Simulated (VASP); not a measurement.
ZnCl3: single point with PBE

The system is ZnCl3.

```
CELL_PARAMETERS angstrom
9.80571 0.00000 0.00000
-4.90285 8.49199 0.00000
0.00000 0.00000 2.90956
ATOMIC_POSITIONS crystal
Zn 0.66376 0.33273 0.75383
Zn 0.33324 0.66945 0.25917
Cl 0.15939 0.43913 0.75054
Cl 0.83659 0.55838 0.26793
Cl 0.44811 0.28487 0.23911
Cl 0.28003 0.83589 0.73047
Cl 0.55393 0.72401 0.75405
Cl 0.72251 0.16332 0.25853
```

This cell differs from its parent crystal: atoms moved at random.

```
Program             : VASP 6.6.1
Task                : single point
Functional          : PBE
Potentials or basis : VASP PAW PBE potentials, release 64 (Zn, Cl)
Cutoff              : 520 eV
k mesh              : 3 × 3 × 9
Occupations         : fermi-dirac, width 0.05 eV
Spin                : no spin polarisation
```

The pressure is 0.8 GPa. The largest force is 0.211 eV/Å and the band gap on the k mesh is zero (bands 33 and 34 overlap by 1.57 eV).

Forces on the atoms (eV/Å):
```
Zn   0.203  0.037 -0.020
Zn  -0.014 -0.179 -0.109
Cl   0.067  0.161  0.031
Cl   0.025 -0.031  0.026
Cl  -0.157 -0.097 -0.016
Cl  -0.162  0.061  0.027
Cl   0.117 -0.042  0.056
Cl  -0.079  0.090  0.006
```

Stress tensor (GPa, compression positive):
```
0.66 0.00 0.08
0.00 0.00 0.03
0.08 0.03 1.64
```

Levels at points of the mesh, in eV from the Fermi level:
```
           k point  band 31  band 32  band 33  band 34  band 35  band 36  band 37  band 38
(0.00, 0.00, 0.00)     0.63     0.63     0.65     0.65     4.17     4.89     7.29     7.36
```

Wall time 7.6 min on 1 thread of AMD EPYC 9R45 96-Core Processor (Zen 5), on a shared host, peak memory 0.54 GiB.

Caveat: the cell differs from its parent crystal (atoms moved at random).
